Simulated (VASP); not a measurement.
Crystal: AlP.

```
CELL_PARAMETERS angstrom
0.00000 2.72550 2.72550
2.72550 0.00000 2.72550
2.72550 2.72550 0.00000
ATOMIC_POSITIONS crystal
P 0.75000 0.75000 0.75000
Al 0.00000 0.00000 0.00000
```

| Property | Result |
| --- | --- |
| Program | VASP 6.6.1 |
| Task | relaxation of cell and atoms |
| Functional | RPBE |
| Potentials or basis | VASP PAW PBE potentials, release 64 (P, Al) |
| Cutoff | 500 eV |
| k mesh | 8 × 8 × 8 |
| Occupations | fermi-dirac, width 0.05 eV |
| Spin | no spin polarisation |

At the start: pressure 4.2 GPa; volume 20.25 Å³/atom.

How do energy, volume and symmetry change on relaxing?

Over 3 steps the energy falls by 12.4 meV/atom and the volume is 21.24 Å³/atom (+4.9 %); space group F-43m (No. 216, to 0.05 Å).

Step by step:
```
step  energy change (eV)  largest force (eV/Å)  pressure (GPa)  volume (Å³)
   1              0.0000                0.0000            4.18        40.49
   2             -0.0168                0.0000           -2.07        43.67
   3             -0.0248                0.0000            0.00        42.47
```

Final structure:
```yaml
crystal:
  lattice:
    - [0.00000, 2.76924, 2.76924]
    - [2.76924, 0.00000, 2.76924]
    - [2.76924, 2.76924, 0.00000]
  atoms:
    - { symbol: P, position: [0.75000, 0.75000, 0.75000] }
    - { symbol: Al, position: [0.00000, 0.00000, 0.00000] }
```

Caveat: the PAW data sets were made with another functional, which shifts forces and pressure a little.

The RPBE cell relaxation behind this (2 atoms in its input) needed 12 s of wall time on one MPI rank of AMD EPYC 9R45 (Zen 5). Launch command: `mpirun -np 1 vasp_std > vasp.out`. The host was shared with other jobs.
